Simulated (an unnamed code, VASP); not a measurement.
One calculation of YbOs3, two programs

Contents of POSCAR:

```
YbOs3
1.0
    4.0126238335      0.0000000000      0.0000000000
    0.0000000000      4.0126238335      0.0000000000
    0.0000000000      0.0000000000      4.0126238335
Yb Os
1 3
Direct
    0.0000000000      0.0000000000      0.0000000000
    0.0000000000      0.5000000000      0.5000000000
    0.5000000000      0.5000000000      0.0000000000
    0.5000000000      0.0000000000      0.5000000000
```

INCAR.step1

```
PREC = Accurate
ENCUT = 520
ISMEAR = 0
SIGMA = 0.05
LREAL = False
LASPH = True
NELM = 100
NBANDS = 32
GGA = PE
ALGO = Normal
EDIFF = 1E-4
LWAVE = True
LCHARG = False
```

File INCAR.step2:

```
PREC = Accurate
ENCUT = 520
EDIFF = 1E-6
ISMEAR = 0
SIGMA = 0.05
LREAL = False
LASPH = True
NELM = 100
ALGO = Normal
ISIF = 2
LWAVE = False
LCHARG = False
METAGGA = R2SCAN
LMIXTAU = True
NBANDS = 32
ISTART = 1
```

Contents of KPOINTS:

```
regular mesh
0
Gamma
  8 8 8
```

Input for the unnamed code:

```yaml
crystal:
  lattice:
    - [4.0126238335, 0.0, 0.0]
    - [0.0, 4.0126238335, 0.0]
    - [0.0, 0.0, 4.0126238335]
  atoms:
    - { symbol: Yb, position: [0.0, 0.0, 0.0] }
    - { symbol: Os, position: [0.0, 0.5, 0.5] }
    - { symbol: Os, position: [0.5, 0.5, 0.0] }
    - { symbol: Os, position: [0.5, 0.0, 0.5] }
basis:
  ecutwfc: 500
  ecutrho_ratio: 4
kpoints:
  mp_grid: { grid: [8, 8, 8] }
hamiltonian:
  xc: r2scan
scf:
  occupations: { method: gaussian, width: 0.05 }
output:
  forces: true
  stress: true
  eigenvalues: true
  populations: true
  hubbard: { sites: [{ species: Yb, l: f }] }
  write_density: true
  write_potential: true
  elf: true
  volumetric_format: npy
```

Alike in both runs: task single point; functional r2SCAN; k mesh 8 × 8 × 8; occupations gaussian, width 0.05 eV; no spin polarisation.

|  | VASP | unnamed code |
| --- | --- | --- |
| version | VASP 6.6.1 | unnamed code |
| potentials or method | VASP PAW PBE potentials, release 64 (Yb, Os) | scalar-relativistic, plane waves, PAW |
| plane-wave cutoff (eV) | 520 | 500 |
| valence electrons in the cell | 48 | 72 |

|  | VASP | unnamed code | unnamed code less VASP |
| --- | --- | --- | --- |
| gap on the k mesh at the Fermi level (eV) | none | none | - |
| pressure (GPa) | -4.5 | -4.9 | -0.41 |

VASP's potentials were made for PBE, not for r2SCAN. A gap of «none» marks a metal or a gap that the smearing closes. VASP's potentials hold 48 valence electrons a cell and the unnamed code's 72, so a difference there can come from the potentials and not from the codes.

Spin-orbit coupling is off throughout.

Run times:

- unnamed code: 12 s of wall time on 2 threads of an Arm Neoverse V2, started by `dft run input.yaml --threads 2 --pin off --max-ram 2662MiB --backend cpu --events-out ev --progress --plain --runs-dir out`.

Each time is that of a single run on a host shared with other jobs, which can slow it. A time includes anything else that the run computed. The unnamed code was a development build. These times show the scale of the cost.
